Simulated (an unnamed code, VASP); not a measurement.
## Two plane-wave programs on PbF2

POSCAR

```
PbF2
1.0
    0.0000000000      2.9458082836      2.9458082836
    2.9458082836      0.0000000000      2.9458082836
    2.9458082836      2.9458082836      0.0000000000
Pb F
1 2
Direct
    0.0000000000      0.0000000000      0.0000000000
    0.2500000000      0.2500000000      0.2500000000
    0.7500000000      0.7500000000      0.7500000000
```

INCAR.step1

```
ALGO = Normal
EDIFF = 1E-5
ENCUT = 660
GGA = PE
GGA_COMPAT = F
ISMEAR = 0
LASPH = T
LCHARG = F
LREAL = F
LWAVE = T
NBANDS = 21
NELM = 120
PREC = Accurate
SIGMA = 0.01
```

File INCAR.step2:

```
ALGO = Normal
EDIFF = 1E-6
ENCUT = 660
GGA_COMPAT = F
ISIF = 2
ISMEAR = 0
ISTART = 1
LASPH = T
LCHARG = T
LELF = T
LMIXTAU = T
LREAL = F
LVHAR = T
LWAVE = F
METAGGA = R2SCAN
NBANDS = 21
NELM = 120
PREC = Accurate
SIGMA = 0.01
```

Contents of KPOINTS:

```
k-points
0
Gamma
  8 8 8
```

Input for the unnamed code:

```yaml
crystal:
  lattice:
    - [0.0, 2.9458082836, 2.9458082836]
    - [2.9458082836, 0.0, 2.9458082836]
    - [2.9458082836, 2.9458082836, 0.0]
  atoms:
    - { symbol: Pb, position: [0.0, 0.0, 0.0] }
    - { symbol: F, position: [0.25, 0.25, 0.25] }
    - { symbol: F, position: [0.75, 0.75, 0.75] }
kpoints:
  mp_grid: { grid: [8, 8, 8] }
  band_path:
    path:
      - [0.0, 0.0, 0.0]
      - [0.5, 0.0, 0.5]
      - [0.625, 0.25, 0.625]
      - [0.375, 0.375, 0.75]
      - [0.5, 0.5, 0.5]
      - [0.5, 0.25, 0.75]
      - [0.25, -0.5, -0.25]
      - [0.0, 0.5, 0.5]
    npoints: 1
hamiltonian:
  xc: r2scan
scf:
  occupations: { method: fixed }
  n_extra_bands: 4
output:
  forces: true
  stress: true
  eigenvalues: true
```

Alike in both runs: task single point; functional r2SCAN; k mesh 8 × 8 × 8; no spin polarisation.

|  | VASP | unnamed code |
| --- | --- | --- |
| version | VASP 6.6.1 | unnamed code |
| potentials or method | VASP PAW PBE potentials, release 64 (Pb_d, F) | plane waves, PAW |
| plane-wave cutoff (eV) | 660 | 500 |
| occupations | gaussian, width 0.01 eV | fixed |
| valence electrons in the cell | 28 | 28 |

VASP gave:

| Property | Result |
| --- | --- |
| gap on the k mesh at the Fermi level (eV) | 4.93 |
| pressure (GPa) | 1.1 |

**Question.** What did the unnamed code give for the same quantities?

**Answer.** gap on the k mesh at the Fermi level (eV): 4.92; pressure (GPa): 1.2.

VASP's potentials were made for PBE, not for r2SCAN.

Neither program's run includes spin-orbit coupling.

Time and hardware:

|  | unnamed code | VASP |
| --- | --- | --- |
| wall time | 1.7 s | not given |
| run on | 4 threads | 1 core |
| processor | Arm Neoverse V1 | Intel Xeon 6975P-C (Granite Rapids) |
| launch command | `dft run input.yaml --threads 4 --pin off --max-ram 5529MiB --backend cpu --events-out ev --progress --plain --runs-dir out` | `mpirun -np 1 vasp_std > vasp.out` |

Each run was timed once on a shared host, so it is rough. A run may also have computed things that aren't shown. The unnamed code was a development build.
